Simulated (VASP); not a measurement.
A run of VASP 6.6.1 is set up as follows.

Contents of INCAR:

```
SYSTEM = Hf2ZrS6
PREC = Accurate
ENCUT = 520
EDIFF = 1E-6
ISMEAR = 0
SIGMA = 0.1
LREAL = .False.
LASPH = .True.
NELM = 100
ALGO = Normal
ISIF = 2
LWAVE = .False.
LCHARG = .False.
GGA = PE
NBANDS = 44
```

KPOINTS

```
Automatic mesh
0
Gamma
  6 6 1
  0 0 0
```

The input POSCAR:

```
Hf2ZrS6
1.0
    3.6650128753      0.0000000030      0.0000000000
   -1.8325064402      3.1739942537      0.0000000000
    0.0000000000      0.0000000000     19.7147198795
Zr Hf S
1 2 6
Direct
    0.0000000000      0.0000000000      0.5000000000
    0.0000000000      0.0000000000      0.8329161570
    0.0000000000      0.0000000000      0.1670838430
    0.6666666667      0.3333333333      0.0940841878
    0.6666666667      0.3333333333      0.4261020672
    0.6666666667      0.3333333333      0.7599188265
    0.3333333333      0.6666666667      0.9059158122
    0.3333333333      0.6666666667      0.2400811735
    0.3333333333      0.6666666667      0.5738979328
```

Potentials or basis: VASP PAW PBE potentials, release 64 (Zr_sv, Hf_pv, S).

Command:

```sh
$ cat potpaw_PBE.64/Zr_sv/POTCAR potpaw_PBE.64/Hf_pv/POTCAR potpaw_PBE.64/S/POTCAR > POTCAR
$ mpirun -np 1 vasp_std > vasp.out
```

(1) Predict the band gap on the k mesh.

(2) Estimate the largest force.

(3) What does it give for the pressure?

## Answers

(1) 1.12 eV (least direct gap 1.68 eV).

(2) 0.065 eV/Å.

(3) -0.3 GPa.

Caveat: spin-orbit coupling is left out, which moves the levels of the heavy elements; this functional lacks dispersion, which binds layers or chains, so the pressure and a relaxed spacing across them are unreliable.

Timing: the PBE single point behind this (9 atoms in its input) took 94 s (wall time) on one MPI rank of Intel Xeon Platinum 8259CL (Skylake/Cascade Lake). The host was shared, so the time is rough.
